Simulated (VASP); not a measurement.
Here is a VASP 6.6.1 calculation.

File POSCAR:

```
MgO
1.0
    3.2882172536      0.0000000000      0.0000000000
   -1.6441086268      2.8476796748      0.0000000000
    0.0000000000      0.0000000000      5.0343661375
Mg O
2 2
Direct
    0.3333333333      0.6666666667     -0.0098385294
    0.6666666667      0.3333333333      0.4901614706
    0.3333333333      0.6666666667      0.3848385294
    0.6666666667      0.3333333333      0.8848385294
```

INCAR.step1

```
SYSTEM = MgO
ALGO = Normal
EDIFF = 1E-8
ENCUT = 500
GGA = PS
ISMEAR = 0
LASPH = .TRUE.
LCHARG = .FALSE.
LREAL = .FALSE.
LWAVE = .TRUE.
NELM = 60
PREC = Accurate
SIGMA = 0.01
```

The input INCAR.step2:

```
SYSTEM = MgO
ALGO = Exact
EDIFF = 1E-8
ENCUT = 500
GGA = PS
ISMEAR = 0
ISTART = 1
LASPH = .TRUE.
LCHARG = .FALSE.
LOPTICS = .TRUE.
LREAL = .FALSE.
LWAVE = .TRUE.
NBANDS = 131
NELM = 1
PREC = Accurate
SIGMA = 0.01
```

INCAR.step3

```
SYSTEM = MgO
ALGO = EVGW0
EDIFF = 1E-8
ENCUT = 500
ENCUTGW = 60.0
GGA = PS
ISMEAR = 0
ISTART = 1
LASPH = .TRUE.
LCHARG = .FALSE.
LREAL = .FALSE.
LWAVE = .FALSE.
NBANDS = 131
NBANDSGW = 16
NELMGW = 1
NOMEGA = 48
PREC = Accurate
PRECFOCK = Fast
SIGMA = 0.01
```

The input KPOINTS:

```
k-points
0
G
  6 6 2
  0 0 0
```

Potentials or basis: VASP PAW PBE potentials, release 64 (Mg_GW, O_GW).

The run is started by

```sh
$ cat potpaw_PBE.64/Mg_GW/POTCAR potpaw_PBE.64/O_GW/POTCAR > POTCAR
$ cp INCAR.step1 INCAR
$ mpirun -np 1 vasp_std > vasp.out
$ cp INCAR.step2 INCAR
$ mpirun -np 1 vasp_std > vasp.out
$ cp INCAR.step3 INCAR
$ mpirun -np 1 vasp_std > vasp.out
```

What does it give for the quasiparticle gap?

5.42 eV.

What does it give for the least direct quasiparticle gap?

5.42 eV.

Predict the band gap on the k mesh, mean-field level.

3.42 eV, direct.

Caveat: the k points lie up to 0.62 Å⁻¹ apart; bands, screening cutoff and mesh are small and nothing is extrapolated, so the quasiparticle values aren't converged.

Time and hardware: the VASP run behind this (4 atoms in its input) needed 3.7 min (wall time) on one MPI rank of Intel Xeon Platinum 8488C (Sapphire Rapids). The host was shared, so the time is rough.
